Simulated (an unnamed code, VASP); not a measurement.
Two plane-wave programs on Te2Mo

```xyz
6
Lattice="3.5182 0.0000 0.0000 -1.7591 3.0469 0.0000 0.0000 0.0000 13.9736" Properties=species:S:1:pos:R:3 pbc="T T T"
Te    0.0000    2.0312    8.6776
Te    1.7591    1.0156    1.6908
Te    0.0000    2.0312   12.2828
Te    1.7591    1.0156    5.2960
Mo    0.0000    2.0312    3.4934
Mo    1.7591    1.0156   10.4802
```

Alike in both runs: task relaxation of the atoms; functional PBE; dispersion D3(BJ); k mesh 12 × 12 × 2; occupations gaussian, width 0.02 eV; no spin polarisation.

|  | VASP | unnamed code |
| --- | --- | --- |
| version | VASP 6.6.1 | unnamed code |
| potentials or method | VASP PAW PBE potentials, release 64 (Te, Mo_sv) | scalar-relativistic, plane waves, PAW |
| plane-wave cutoff (eV) | 520 | 420 |
| valence electrons in the cell | 52 | 92 |

|  | VASP | unnamed code | unnamed code less VASP |
| --- | --- | --- | --- |
| gap on the k mesh at the Fermi level, each at its own relaxed structure (eV) | 0.75 | 0.75 | +0.006 |

VASP's potentials hold 52 valence electrons a cell and the unnamed code's 92, so a difference there can come from the potentials and not from the codes. The unnamed code's warnings: stress scf threshold loose.

Neither program's run includes spin-orbit coupling.

How long it took:

|  | VASP | unnamed code |
| --- | --- | --- |
| wall time | not given | 11 s |
| run on | 2 cores (one MPI rank each) | 2 threads |
| processor | AMD EPYC 9R45 (Zen 5) | Intel Xeon 6975P-C (Granite Rapids) |
| launch command | `mpirun -np 2 vasp_std > vasp.out` | `dft run input.yaml --threads 2 --pin off --max-ram 5120MiB --backend cpu --events-out ev --progress --plain --runs-dir out` |

Each time is that of a single run on a host shared with other jobs, which can slow it. The unnamed code's time covers its whole relaxation, of 3 steps. The unnamed code was a development build. These times show the scale of the cost.
